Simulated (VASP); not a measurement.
Input of a VASP 6.6.1 run:

Contents of INCAR:

```
SYSTEM = TiB
  ALGO = Normal
  EDIFF = 1E-6
  ENCUT = 500
  GGA = PS
  GGA_COMPAT = .False.
  ISIF = 2
  ISMEAR = 0
  LASPH = .True.
  LCHARG = .False.
  LREAL = .False.
  LWAVE = .False.
  NBANDS = 14
  NELM = 120
  PREC = Accurate
  SIGMA = 0.15
```

KPOINTS

```
k-points
0
Gamma
  20 20 20
  0 0 0
```

Contents of POSCAR:

```
TiB
1.0
    0.0000000000      2.1010000000      2.1010000000
    2.1010000000      0.0000000000      2.1010000000
    2.1010000000      2.1010000000      0.0000000000
Ti B
1 1
Direct
    0.7500000000      0.7500000000      0.7500000000
    0.0168278625      0.0000000000      0.0000000000
```

Potentials or basis: VASP PAW PBE potentials, release 64 (Ti_sv, B).

Command:

```bash
$ cat potpaw_PBE.64/Ti_sv/POTCAR potpaw_PBE.64/B/POTCAR > POTCAR
$ mpirun -np 1 vasp_std > vasp.out
```

(1) Estimate the band gap on the k mesh.

(2) What does it give for the pressure?

(3) What does it give for the largest force?

Answers

(1) zero (an odd number of electrons rules out a gap without spin polarisation).

(2) 112.3 GPa.

(3) 1.083 eV/Å.

Caveat: the cell differs from its parent crystal (all B atoms moved -0.050 Å, as atom 2 towards its neighbour atom 2 (B) at 2.971 Å); the cell stands under pressure; the PAW data sets were made with another functional, which shifts forces and pressure a little; an odd number of electrons without spin polarisation forces a metal; a magnetic or distorted state may lie lower.

Time and hardware: the PBEsol single point behind this (2 atoms in its input) needed 16 min of wall time on one MPI rank of virtual AMD Turin. The host was shared with other jobs.
